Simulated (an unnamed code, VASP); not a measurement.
SiNi: VASP beside the unnamed code

Contents of INCAR:

```
PREC     = Accurate       # precision mode
ENCUT    = 520            # plane-wave cutoff, eV
EDIFF    = 1E-6           # SCF threshold, eV
ISMEAR   = 0              # smearing method
SIGMA    = 0.1            # smearing width, eV
LREAL    = Auto         
LASPH    = T              # aspherical terms in the spheres
NELM     = 60             # most SCF steps
ALGO     = Fast           # electronic algorithm
ISIF     = 2              # what is computed and relaxed
LWAVE    = F              # write WAVECAR
LCHARG   = F              # write CHGCAR
LDIPOL   = T            
IDIPOL   = 3            
DIPOL    = 0.5 0.5 0.500
GGA      = PE             # functional
NBANDS   = 94             # bands
```

The input KPOINTS:

```
Automatic mesh
0
Gamma
  11 8 1
```

POSCAR

```
SiNi
1.0
    3.2583147222      0.0000000000      0.0000000000
    0.0000000000      4.7093899546      0.0000000000
    0.0000000000      0.0000000000     30.2764178299
Si Ni
11 11
Direct
    0.0000000000      0.8431827244      0.2477175484
    0.5000000000      0.1568172756      0.2981740387
    0.0000000000      0.8431827244      0.3486305291
    0.5000000000      0.1568172756      0.3990870194
    0.0000000000      0.8431827244      0.4495435097
    0.5000000000      0.1568172756      0.5000000000
    0.0000000000      0.8431827244      0.5504564903
    0.5000000000      0.1568172756      0.6009129806
    0.0000000000      0.8431827244      0.6513694709
    0.5000000000      0.1568172756      0.7018259613
    0.0000000000      0.8431827244      0.7522824516
    0.0000000000      0.3423059767      0.2477175484
    0.5000000000      0.6576940233      0.2981740387
    0.0000000000      0.3423059767      0.3486305291
    0.5000000000      0.6576940233      0.3990870194
    0.0000000000      0.3423059767      0.4495435097
    0.5000000000      0.6576940233      0.5000000000
    0.0000000000      0.3423059767      0.5504564903
    0.5000000000      0.6576940233      0.6009129806
    0.0000000000      0.3423059767      0.6513694709
    0.5000000000      0.6576940233      0.7018259613
    0.0000000000      0.3423059767      0.7522824516
```

Input for the unnamed code:

```yaml
crystal:
  lattice:
    - [3.2583147222, 0.0, 0.0]
    - [0.0, 4.7093899546, 0.0]
    - [0.0, 0.0, 30.2764178299]
  atoms:
    - { symbol: Si, position: [0.0, 0.8431827244, 0.2477175484] }
    - { symbol: Ni, position: [0.0, 0.3423059767, 0.2477175484] }
    - { symbol: Si, position: [0.5, 0.1568172756, 0.2981740387] }
    - { symbol: Ni, position: [0.5, 0.6576940233, 0.2981740387] }
    - { symbol: Si, position: [0.0, 0.8431827244, 0.3486305291] }
    - { symbol: Ni, position: [0.0, 0.3423059767, 0.3486305291] }
    - { symbol: Si, position: [0.5, 0.1568172756, 0.3990870194] }
    - { symbol: Ni, position: [0.5, 0.6576940233, 0.3990870194] }
    - { symbol: Si, position: [0.0, 0.8431827244, 0.4495435097] }
    - { symbol: Ni, position: [0.0, 0.3423059767, 0.4495435097] }
    - { symbol: Si, position: [0.5, 0.1568172756, 0.5] }
    - { symbol: Ni, position: [0.5, 0.6576940233, 0.5] }
    - { symbol: Si, position: [0.0, 0.8431827244, 0.5504564903] }
    - { symbol: Ni, position: [0.0, 0.3423059767, 0.5504564903] }
    - { symbol: Si, position: [0.5, 0.1568172756, 0.6009129806] }
    - { symbol: Ni, position: [0.5, 0.6576940233, 0.6009129806] }
    - { symbol: Si, position: [0.0, 0.8431827244, 0.6513694709] }
    - { symbol: Ni, position: [0.0, 0.3423059767, 0.6513694709] }
    - { symbol: Si, position: [0.5, 0.1568172756, 0.7018259613] }
    - { symbol: Ni, position: [0.5, 0.6576940233, 0.7018259613] }
    - { symbol: Si, position: [0.0, 0.8431827244, 0.7522824516] }
    - { symbol: Ni, position: [0.0, 0.3423059767, 0.7522824516] }
basis:
  ecutwfc: 420
kpoints:
  mp_grid: { grid: [11, 8, 1] }
hamiltonian:
  xc: pbe
scf:
  occupations: { method: gaussian, width: 0.1 }
output:
  forces: true
  stress: true
  eigenvalues: true
  write_density: true
  write_potential: true
  elf: true
  volumetric_format: npy
efield:
  axis: 3
  dipole_correction: true
  ramp_width: 0.04
```

Alike in both runs: task single point; functional PBE; k mesh 11 × 8 × 1; occupations gaussian, width 0.1 eV; no spin polarisation.

|  | VASP | unnamed code |
| --- | --- | --- |
| version | VASP 6.6.1 | unnamed code |
| potentials or method | VASP PAW PBE potentials, release 64 (Si, Ni) | scalar-relativistic, plane waves, PAW |
| plane-wave cutoff (eV) | 520 | 420 |
| valence electrons in the cell | 154 | 242 |

The unnamed code gave:

| Property | Result |
| --- | --- |
| gap on the k mesh at the Fermi level (eV) | none |
| rms of the force components (eV/Å) | 0.266 |

Problem. Which values does VASP return?

Solution. gap on the k mesh at the Fermi level (eV): none; rms of the force components (eV/Å): 0.263.

A gap of «none» marks a metal or a gap that the smearing closes. The functional is the same, so the differences come from potentials, cutoffs and numerics. VASP's potentials hold 154 valence electrons a cell and the unnamed code's 242, so a difference there can come from the potentials and not from the codes. The unnamed code's warnings: xc potential rough in thin density.

Cost of the runs:

- unnamed code: 277 s of wall time on 2 threads of an Arm Neoverse V2, started by `dft run input.yaml --threads 2 --pin off --max-ram 5120MiB --backend cpu --events-out ev --progress --plain --runs-dir out`.

Each time is that of a single run on a shared host, so it is rough. A time includes anything else that the run computed. The unnamed code was a development build.
